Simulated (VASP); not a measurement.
A run of VASP 6.6.1:

Contents of INCAR:

```
SYSTEM = Sc
PREC = Accurate
ENCUT = 500
EDIFF = 1E-6
ISMEAR = -1
SIGMA = 0.05
LREAL = .FALSE.
LASPH = .TRUE.
NELM = 120
ALGO = Normal
ISIF = 2
LWAVE = .FALSE.
LCHARG = .FALSE.
GGA = PE
NBANDS = 18
GGA_COMPAT = .FALSE.
```

KPOINTS

```
Automatic mesh
0
G
  7 7 4
  0 0 0
```

POSCAR

```
Sc
1.0
    3.3207149101      0.0000000000      0.0000000000
   -1.6603574550      2.8758234708      0.0000000000
    0.0000000000      0.0000000000      5.1516058269
Sc
2
Direct
    0.3333333333      0.6666666667      0.2500000000
    0.6666666667      0.3333333333      0.7500000000
```

Potentials or basis: VASP PAW PBE potentials, release 64 (Sc_sv).

Command:

```sh
$ cat potpaw_PBE.64/Sc_sv/POTCAR > POTCAR
$ mpirun -np 1 vasp_std > vasp.out
```

Hardware: 1 thread of Intel Xeon 8259CL, on a shared host.

Q: Estimate the wall time of this run.

A: Wall time 29 s on 1 thread of Intel Xeon 8259CL, with other jobs on the host, peak memory 0.16 GiB. Counts: scf iterations 13, k points 24.
